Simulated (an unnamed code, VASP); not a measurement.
Se in VASP and in the unnamed code

Contents of INCAR:

```
SYSTEM = Se
ALGO = Normal
EDIFF = 1E-7
ENCUT = 520
GGA = RP
ISIF = 2
ISMEAR = -1
LASPH = .True.
LCHARG = .True.
LELF = .True.
LREAL = .False.
LVHAR = .True.
LWAVE = .False.
NBANDS = 16
NELM = 80
PREC = Accurate
SIGMA = 0.05
```

The input KPOINTS:

```
k-points
0
Gamma
  6 6 6
  0 0 0
```

The input POSCAR:

```
Se
1.0
    5.8723992004      0.0000000000      0.0000000000
   -2.9361996002      5.0856468887      0.0000000000
    0.0000000000      0.0000000000      4.7911968548
Se
3
Direct
    0.1596740353      0.0000000000      0.3333333333
    1.0000000000      0.1596740353      0.6666666667
    0.8403259647      0.8403259647      0.0000000000
```

Input for the unnamed code:

```yaml
crystal:
  lattice:
    - [5.8723992004, 0.0, 0.0]
    - [-2.9361996002, 5.0856468887, 0.0]
    - [0.0, 0.0, 4.7911968548]
  atoms:
    - { symbol: Se, position: [0.1596740353, 0.0, 0.3333333333] }
    - { symbol: Se, position: [1.0, 0.1596740353, 0.6666666667] }
    - { symbol: Se, position: [0.8403259647, 0.8403259647, 0.0] }
hamiltonian:
  xc: rpbe
  pseudopotentials:
    kind: paw
    paw:
      Se: "pseudopotentials/Se.paw"
basis:
  ecutwfc: 420
  fft_grid_basis: typed
kpoints:
  mp_grid: { grid: [6, 6, 6], shift: [0, 0, 0] }
magnetization:
  spin_polarized: false
scf:
  occupations: { method: fermi_dirac, width: 0.05 }
output:
  stress: true
```

Alike in both runs: task single point; functional RPBE; k mesh 6 × 6 × 6; occupations fermi-dirac, width 0.05 eV; no spin polarisation.

|  | VASP | unnamed code |
| --- | --- | --- |
| version | VASP 6.6.1 | unnamed code |
| potentials or method | VASP PAW PBE potentials, release 64 (Se) | plane waves (420 eV) with PAW, scalar-relativistic |
| plane-wave cutoff (eV) | 520 | 420 |
| valence electrons in the cell | 18 | 48 |

```tsv
	VASP	unnamed code	unnamed code less VASP
pressure (GPa)	3.9	3.8	-0.10
traceless stress, the component that is largest in VASP (GPa)	2.05	2.01	-0.034
```

VASP's potentials were made for PBE, not for RPBE. With one functional, cell and mesh, what is left measures potentials, basis and numerics. VASP's potentials hold 18 valence electrons a cell and the unnamed code's 48, so a difference there can come from the potentials and not from the codes.
